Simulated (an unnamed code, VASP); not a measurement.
# One calculation of WSeS, two programs

Contents of INCAR:

```
SYSTEM = WSeS
  PREC = Accurate
  ENCUT = 400
  EDIFF = 1E-6
  ISMEAR = 0
  SIGMA = 0.04
  LREAL = .FALSE.
  LASPH = .TRUE.
  NELM = 120
  ALGO = Normal
  ISIF = 2
  LWAVE = .FALSE.
  LCHARG = .TRUE.
  LDIPOL = .TRUE.
  IDIPOL = 3
  DIPOL = 0.5 0.5 0.617
  GGA = PS
  IVDW = 12
  LELF = .TRUE.
  LVHAR = .TRUE.
  LVACPOTAV = .TRUE.
  NBANDS = 20
  GGA_COMPAT = .FALSE.
  NELMDL = -8
```

Contents of KPOINTS:

```
regular mesh
0
G
  12 12 1
  0 0 0
```

Contents of POSCAR:

```
WSeS
1.0
    3.2276466876      0.0000000000      0.0000000000
   -1.6138233438      2.7952240259      0.0000000000
    0.0000000000      0.0000000000     24.5200000000
S W Se
1 1 1
Direct
    0.3333333333      0.6666666667      0.5528684019
    0.0000000000      0.0000000000      0.6145326793
    0.3333333333      0.6666666667      0.6837205007
```

Input for the unnamed code:

```yaml
crystal:
  lattice:
    - [3.2276466876, 0.0, 0.0]
    - [-1.6138233438, 2.7952240259, 0.0]
    - [0.0, 0.0, 24.52]
  atoms:
    - { symbol: S, position: [0.3333333333, 0.6666666667, 0.5528684019] }
    - { symbol: W, position: [0.0, 0.0, 0.6145326793] }
    - { symbol: Se, position: [0.3333333333, 0.6666666667, 0.6837205007] }
basis:
  ecutwfc: 420
kpoints:
  mp_grid: { grid: [12, 12, 1] }
hamiltonian:
  xc: pbesol
  dispersion: d3bj
scf:
  occupations: { method: gaussian, width: 0.04 }
  n_extra_bands: 7
  max_iter: 160
output:
  forces: true
  eigenvalues: true
  write_density: true
  write_potential: true
  elf: true
  volumetric_format: npy
efield:
  axis: 3
  dipole_correction: true
```

Alike in both runs: task single point; functional PBEsol; dispersion D3(BJ); k mesh 12 × 12 × 1; occupations gaussian, width 0.04 eV; no spin polarisation.

|  | VASP | unnamed code |
| --- | --- | --- |
| version | VASP 6.6.1 | unnamed code |
| potentials or method | VASP PAW PBE potentials, release 64 (S, W_sv, Se), cutoff 400 eV | scalar-relativistic, plane waves, PAW |
| valence electrons in the cell | 26 | 36 |

The unnamed code gave:

| Property | Result |
| --- | --- |
| gap on the k mesh at the Fermi level (eV) | 1.72 |
| least direct gap on the mesh (eV) | 1.72 |
| rms of the force components (eV/Å) | 0.091 |

Problem. What did VASP give for the same quantities?

Solution. gap on the k mesh at the Fermi level (eV): 1.72; least direct gap on the mesh (eV): 1.72; rms of the force components (eV/Å): 0.092.

VASP's potentials were made for PBE, not for PBEsol. Atom by atom the forces differ by 0.025 eV/Å (rms over components). VASP's potentials hold 26 valence electrons a cell and the unnamed code's 36, so a difference there can come from the potentials and not from the codes. The unnamed code's warnings: xc potential rough in thin density.

Neither program's run includes spin-orbit coupling.

Time and hardware:

|  | unnamed code | VASP |
| --- | --- | --- |
| wall time | 3.6 s | not given |
| run on | 2 threads | 1 core |
| processor | Intel Xeon 6975P-C (Granite Rapids) | Intel Xeon Platinum 8488C (Sapphire Rapids) |
| launch command | `dft run input.yaml --threads 2 --pin off --max-ram 5120MiB --backend cpu --events-out ev --progress --plain --runs-dir out` | `mpirun -np 1 vasp_std > vasp.out` |

Each time is that of a single run on a shared host, so it is rough. A run may also have computed things that aren't shown. The unnamed code was a development build.
